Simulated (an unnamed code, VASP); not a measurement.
**One calculation of NaCl, two programs**

```
CELL_PARAMETERS angstrom
3.40028 0.00000 0.00000
0.00000 3.40028 0.00000
0.00000 0.00000 3.40028
ATOMIC_POSITIONS crystal
Na 0.00000 0.00000 0.00000
Cl 0.50000 0.50000 0.50000
```

Alike in both runs: task single point; functional PBEsol; k mesh 8 × 8 × 8; occupations gaussian, width 0.02 eV; no spin polarisation.

|  | VASP | unnamed code |
| --- | --- | --- |
| version | VASP 6.6.1 | unnamed code |
| potentials or method | VASP PAW PBE potentials, release 64 (Na_pv, Cl), cutoff 500 eV | scalar-relativistic, plane waves, PAW |
| valence electrons in the cell | 14 | 16 |

|  | VASP | unnamed code | unnamed code less VASP |
| --- | --- | --- | --- |
| gap on the k mesh at the Fermi level (eV) | 4.14 | 4.14 | +0.004 |
| least direct gap on the mesh (eV) | 4.71 | 4.72 | +0.003 |
| pressure (GPa) | 1.3 | 1.3 | +0.01 |

VASP's potentials were made for PBE, not for PBEsol. VASP's potentials hold 14 valence electrons a cell and the unnamed code's 16, so a difference there can come from the potentials and not from the codes.

Time and hardware:

- unnamed code: 2 s of wall time on 1 thread (processor not recorded), started by `dft run input.yaml --threads 1 --pin off --max-ram 1331MiB --backend cpu --events-out ev --progress --plain --runs-dir out`.

Each time is that of a single run on a host shared with other jobs, which can slow it. A time includes anything else that the run computed. The unnamed code was a development build. These times show the scale of the cost.
